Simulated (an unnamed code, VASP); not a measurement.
**Two plane-wave programs on Si7Ge**

INCAR

```
PREC = Accurate ; ENCUT = 520
EDIFF = 1E-6 ; ISMEAR = 0
SIGMA = 0.03 ; LREAL = F
LASPH = T ; NELM = 80
ALGO = Normal ; ISIF = 2
LWAVE = F ; LCHARG = F
GGA = PS ; NBANDS = 31
```

KPOINTS

```
regular mesh
0
Gamma
  6 6 6
```

Contents of POSCAR:

```
Si7Ge
1.0
    5.4591768144      0.0000000000      0.0000000000
    0.0000000000      5.4591768144      0.0000000000
    0.0000000000      0.0000000000      5.4591768144
Si Ge
7 1
Direct
    0.2525976817      0.2525976817      0.2525976817
    0.0000000000      0.5000000000      0.5000000000
    0.5000000000      0.5000000000      0.0000000000
    0.5000000000      0.0000000000      0.5000000000
    0.7474023183      0.2525976817      0.7474023183
    0.7474023183      0.7474023183      0.2525976817
    0.2525976817      0.7474023183      0.7474023183
    0.0000000000      0.0000000000     -0.0274766700
```

Input for the unnamed code:

```yaml
crystal:
  lattice:
    - [5.4591768144, 0.0, 0.0]
    - [0.0, 5.4591768144, 0.0]
    - [0.0, 0.0, 5.4591768144]
  atoms:
    - { symbol: Si, position: [0.2525976817, 0.2525976817, 0.2525976817] }
    - { symbol: Si, position: [0.0, 0.5, 0.5] }
    - { symbol: Si, position: [0.5, 0.5, 0.0] }
    - { symbol: Si, position: [0.5, 0.0, 0.5] }
    - { symbol: Si, position: [0.7474023183, 0.2525976817, 0.7474023183] }
    - { symbol: Si, position: [0.7474023183, 0.7474023183, 0.2525976817] }
    - { symbol: Si, position: [0.2525976817, 0.7474023183, 0.7474023183] }
    - { symbol: Ge, position: [0.0, 0.0, -0.02747667] }
basis:
  ecutwfc: 420
kpoints:
  mp_grid: { grid: [6, 6, 6] }
hamiltonian:
  xc: pbesol
scf:
  occupations: { method: gaussian, width: 0.03 }
output:
  forces: true
  stress: true
  eigenvalues: true
```

Alike in both runs: task single point; functional PBEsol; k mesh 6 × 6 × 6; occupations gaussian, width 0.03 eV; no spin polarisation.

|  | VASP | unnamed code |
| --- | --- | --- |
| version | VASP 6.6.1 | unnamed code |
| potentials or method | VASP PAW PBE potentials, release 64 (Si, Ge_d) | scalar-relativistic, plane waves, PAW |
| plane-wave cutoff (eV) | 520 | 420 |
| valence electrons in the cell | 42 | 42 |

|  | VASP | unnamed code | unnamed code less VASP |
| --- | --- | --- | --- |
| gap on the k mesh at the Fermi level (eV) | 0.14 | 0.15 | +0.004 |
| least direct gap on the mesh (eV) | 0.14 | 0.15 | +0.004 |
| pressure (GPa) | 0.3 | 0.2 | -0.05 |
| traceless stress, the component that is largest in VASP (GPa) | -1.49 | -1.49 | -0.008 |
| rms of the force components (eV/Å) | 0.475 | 0.476 | +0.0011 |

VASP's potentials were made for PBE, not for PBEsol. Atom by atom the forces differ by 0.004 eV/Å (rms over components). With one functional, cell and mesh, what is left measures potentials, basis and numerics.

Run times:

- unnamed code: 5.3 s of wall time on 2 threads of an Intel Xeon 6975P-C (Granite Rapids), started by `dft run input.yaml --threads 2 --pin off --max-ram 5120MiB --backend cpu --events-out ev --progress --plain --runs-dir out`.

Each run was timed once on a host shared with other jobs, which can slow it. A time includes anything else that the run computed. The unnamed code was a development build. These times show the scale of the cost.
